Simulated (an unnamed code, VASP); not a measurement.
**GaP: VASP beside the unnamed code**

Contents of INCAR:

```
SYSTEM = GaP
PREC = Accurate
ENCUT = 520
EDIFF = 1E-6
ISMEAR = 0
SIGMA = 0.05
LREAL = .FALSE.
LASPH = .TRUE.
NELM = 100
ALGO = Normal
ISIF = 2
LWAVE = .FALSE.
LCHARG = .FALSE.
NBANDS = 26
```

KPOINTS

```
Automatic mesh
0
G
  9 9 9
  0 0 0
```

The input POSCAR:

```
GaP
1.0
    1.9530828310      1.1276128982      6.1041650800
   -1.9530828310      1.1276128982      6.1041650800
    0.0000000000     -2.2552257965      6.1041650800
Ga P
2 2
Direct
    0.4359784395      0.4359784395      0.4359784395
    0.5640215605      0.5640215605      0.5640215605
    0.0580350955      0.0580350955      0.0580350955
    0.9419649045      0.9419649045      0.9419649045
```

Input for the unnamed code:

```yaml
crystal:
  lattice:
    - [1.953082831, 1.1276128982, 6.10416508]
    - [-1.953082831, 1.1276128982, 6.10416508]
    - [0.0, -2.2552257965, 6.10416508]
  atoms:
    - { symbol: Ga, position: [0.4359784395, 0.4359784395, 0.4359784395] }
    - { symbol: Ga, position: [0.5640215605, 0.5640215605, 0.5640215605] }
    - { symbol: P, position: [0.0580350955, 0.0580350955, 0.0580350955] }
    - { symbol: P, position: [0.9419649045, 0.9419649045, 0.9419649045] }
basis:
  ecutwfc: 420
kpoints:
  mp_grid: { grid: [9, 9, 9] }
hamiltonian:
  xc: lda
  pseudopotentials: { kind: paw, paw: { folder: soft_1 } }
scf:
  occupations: { method: gaussian, width: 0.05 }
output:
  forces: true
  stress: true
  eigenvalues: true
```

Alike in both runs: task single point; functional LDA; k mesh 9 × 9 × 9; occupations gaussian, width 0.05 eV; no spin polarisation.

|  | VASP | unnamed code |
| --- | --- | --- |
| version | VASP 6.6.1 | unnamed code |
| potentials or method | VASP PAW LDA potentials, release 64 (Ga_d, P) | scalar-relativistic, plane waves, PAW |
| plane-wave cutoff (eV) | 520 | 420 |
| valence electrons in the cell | 36 | 36 |

|  | VASP | unnamed code | unnamed code less VASP |
| --- | --- | --- | --- |
| gap on the k mesh at the Fermi level (eV) | 0.62 | 0.61 | -0.008 |
| least direct gap on the mesh (eV) | 0.63 | 0.63 | -0.007 |
| pressure (GPa) | -1.1 | -1.1 | -0.05 |
| traceless stress, the component that is largest in VASP (GPa) | 8.33 | 8.39 | +0.057 |
| rms of the force components (eV/Å) | 0.396 | 0.412 | +0.0160 |

The unnamed code warns that its potentials were made for another functional, while VASP's fit it. LDA's correlation is that of Perdew and Zunger in VASP and of Perdew and Wang (1992) in the unnamed code. Atom by atom the forces differ by 0.021 eV/Å (rms over components).

How long it took:

|  | VASP | unnamed code |
| --- | --- | --- |
| wall time | not given | 8.2 s |
| run on | 1 core | 1 thread |
| processor | AMD EPYC 9R45 (Zen 5) | Intel Xeon Platinum 8259CL (Skylake/Cascade Lake) |
| launch command | `mpirun -np 1 vasp_std > vasp.out` | `dft run input.yaml --threads 1 --pin off --max-ram 2048MiB --backend cpu --events-out ev --progress --plain --runs-dir out` |

Each run was timed once on a host shared with other jobs, which can slow it. A run may also have computed things that aren't shown. The unnamed code was a development build. These times show the scale of the cost.
